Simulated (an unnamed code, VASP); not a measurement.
Two plane-wave programs on HgTe

The input INCAR:

```
  ALGO = Normal
  EDIFF = 1E-6
  ENCUT = 500
  GGA = PS
  GGA_COMPAT = False
  ISIF = 2
  ISMEAR = 0
  LASPH = True
  LCHARG = False
  LREAL = False
  LWAVE = False
  NBANDS = 16
  NELM = 120
  PREC = Accurate
  SIGMA = 0.1
```

Contents of KPOINTS:

```
k-points
0
Gamma
  9 9 9
```

Contents of POSCAR:

```
HgTe
1.0
    4.6255804171      0.0000000000      0.0000000000
   -2.3127902085      4.0058701484      0.0000000000
    2.3127902085      1.3352900495      3.7459338233
Te Hg
1 1
Direct
    0.0013884390      0.5006942195      0.4979173414
    0.4986115610      0.2493057805      0.2520826586
```

Input for the unnamed code:

```yaml
crystal:
  lattice:
    - [4.6255804171, 0.0, 0.0]
    - [-2.3127902085, 4.0058701484, 0.0]
    - [2.3127902085, 1.3352900495, 3.7459338233]
  atoms:
    - { symbol: Te, position: [0.001388439, 0.5006942195, 0.4979173414] }
    - { symbol: Hg, position: [0.498611561, 0.2493057805, 0.2520826586] }
basis:
  ecutwfc: 420
kpoints:
  mp_grid: { grid: [9, 9, 9] }
hamiltonian:
  xc: pbesol
scf:
  occupations: { method: gaussian, width: 0.1 }
output:
  forces: true
  stress: true
  eigenvalues: true
```

Change from the starting cell: band edges of the strained film's bulk.

Alike in both runs: task single point; functional PBEsol; k mesh 9 × 9 × 9; occupations gaussian, width 0.1 eV; no spin polarisation.

|  | VASP | unnamed code |
| --- | --- | --- |
| version | VASP 6.6.1 | unnamed code |
| potentials or method | VASP PAW PBE potentials, release 64 (Te, Hg) | scalar-relativistic, plane waves, PAW |
| plane-wave cutoff (eV) | 500 | 420 |
| valence electrons in the cell | 18 | 36 |

|  | VASP | unnamed code | unnamed code less VASP |
| --- | --- | --- | --- |
| gap on the k mesh at the Fermi level (eV) | none | none | - |
| pressure (GPa) | -0.2 | -0.3 | -0.11 |
| traceless stress, the component that is largest in VASP (GPa) | 0.20 | 0.20 | +0.001 |
| rms of the force components (eV/Å) | 0.005 | 0.005 | 0.0000 |

VASP's potentials were made for PBE, not for PBEsol. Atom by atom the forces differ by 0.000 eV/Å (rms over components). A gap of «none» marks a metal or a gap that the smearing closes. With one functional, cell and mesh, what is left measures potentials, basis and numerics. VASP's potentials hold 18 valence electrons a cell and the unnamed code's 36, so a difference there can come from the potentials and not from the codes.

Spin-orbit coupling is off throughout.

Run times:

|  | unnamed code | VASP |
| --- | --- | --- |
| wall time | 3.3 s | not given |
| run on | 2 threads | 1 core |
| processor | Intel Xeon 6975P-C (Granite Rapids) | Intel Xeon 8259CL |
| launch command | `dft run input.yaml --threads 2 --pin off --max-ram 5120MiB --backend cpu --events-out ev --progress --plain --runs-dir out` | `mpirun -np 1 vasp_std > vasp.out` |

Each time is that of a single run on a shared host, so it is rough. A time includes anything else that the run computed. The unnamed code was a development build. These times show the scale of the cost.
